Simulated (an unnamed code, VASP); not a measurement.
Hf2N in VASP and in the unnamed code

```
Hf N
1.0
     3.19335    0.00000    0.00000
    -1.59667    2.76552    0.00000
     0.00000    0.00000   32.93040
Hf N
8 4
Direct
  0.66667 0.33333 0.22959
  0.00000 0.00000 0.30325
  0.66667 0.33333 0.38337
  0.33333 0.66667 0.46161
  0.66667 0.33333 0.53839
  0.33333 0.66667 0.61663
  0.00000 0.00000 0.69675
  0.33333 0.66667 0.77041
  0.33333 0.66667 0.34403
  0.00000 0.00000 0.42189
  0.00000 0.00000 0.57811
  0.66667 0.33333 0.65597
```

Alike in both runs: functional PBEsol; k mesh 12 × 12 × 1; occupations gaussian, width 0.1 eV; no spin polarisation.

The unnamed code relaxed the structure, and its values are those at the end. VASP's run is a single point on that final structure, the one shown.

|  | VASP | unnamed code |
| --- | --- | --- |
| version | VASP 6.6.1 | unnamed code |
| potentials or method | VASP PAW PBE potentials, release 64 (Hf_pv, N) | scalar-relativistic, plane waves, PAW |
| plane-wave cutoff (eV) | 520 | 420 |
| valence electrons in the cell | 100 | 228 |

|  | VASP | unnamed code | unnamed code less VASP |
| --- | --- | --- | --- |
| gap on the k mesh at the Fermi level (eV) | none | none | - |
| rms of the force components (eV/Å) | 0.025 | 0.002 | -0.0236 |

VASP's potentials were made for PBE, not for PBEsol. A gap of «none» marks a metal or a gap that the smearing closes. VASP's potentials hold 100 valence electrons a cell and the unnamed code's 228, so a difference there can come from the potentials and not from the codes. The unnamed code's warnings: xc potential rough in thin density.

Neither program's run includes spin-orbit coupling.

How long it took:

|  | VASP | unnamed code |
| --- | --- | --- |
| wall time | not given | 7.2 min |
| run on | 1 core | 1 thread |
| processor | virtual AMD Turin | Intel Xeon 6975P-C (Granite Rapids) |
| launch command | `mpirun -np 1 vasp_std > vasp.out` | `dft run input.yaml --threads 1 --pin off --max-ram 2560MiB --backend cpu --events-out ev --progress --plain --runs-dir out` |

Each time is that of a single run on a shared host, so it is rough. The unnamed code's time covers its whole relaxation, of 6 steps. The unnamed code was a development build. These times show the scale of the cost.
